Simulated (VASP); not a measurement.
A run of VASP 6.6.1 is set up as follows.

INCAR

```
SYSTEM = B2O
ALGO = Normal ; EDIFF = 1E-7
ENCUT = 520 ; GGA = PE
ISIF = 2 ; ISMEAR = 0
IVDW = 12 ; LASPH = .True.
LCHARG = .False. ; LREAL = .False.
LWAVE = .False. ; NBANDS = 21
NELM = 60 ; PREC = Accurate
SIGMA = 0.15
```

KPOINTS

```
k-points
0
Gamma
  18 18 4
  0 0 0
```

POSCAR

```
B2O
1.0
    2.6592436964      0.0000000000      0.0000000000
   -1.3296218482      2.3029725959      0.0000000000
    0.0000000000      0.0000000000     10.1097858032
B O
4 2
Direct
    0.0000000000      0.0000000000      0.4099026039
    0.0000000000      0.0000000000      0.5900973961
    0.6666666667      0.3333333333      0.0137226966
    0.3333333333      0.6666666667      0.9862773034
    0.6666666667      0.3333333333      0.3525784977
    0.3333333333      0.6666666667      0.6474215023
```

Potentials or basis: VASP PAW PBE potentials, release 64 (B, O).

Command:

```bash
$ cat potpaw_PBE.64/B/POTCAR potpaw_PBE.64/O/POTCAR > POTCAR
$ mpirun -np 1 vasp_std > vasp.out
```

(1) Predict the dispersion energy per atom.

(2) Estimate the pressure.

(3) Predict the largest force.

Results:

(1) -0.118 eV.

(2) -9.4 GPa.

(3) 0.912 eV/Å.

Caveat: the cell differs from its parent crystal (atoms shifted along a free coordinate); the cell stands under tension.

Timing: the PBE+D3(BJ) single point behind this (6 atoms in its input) took 4.2 min of wall time on one MPI rank of Intel Xeon 8481C. The host was shared with other jobs, which can slow a run.
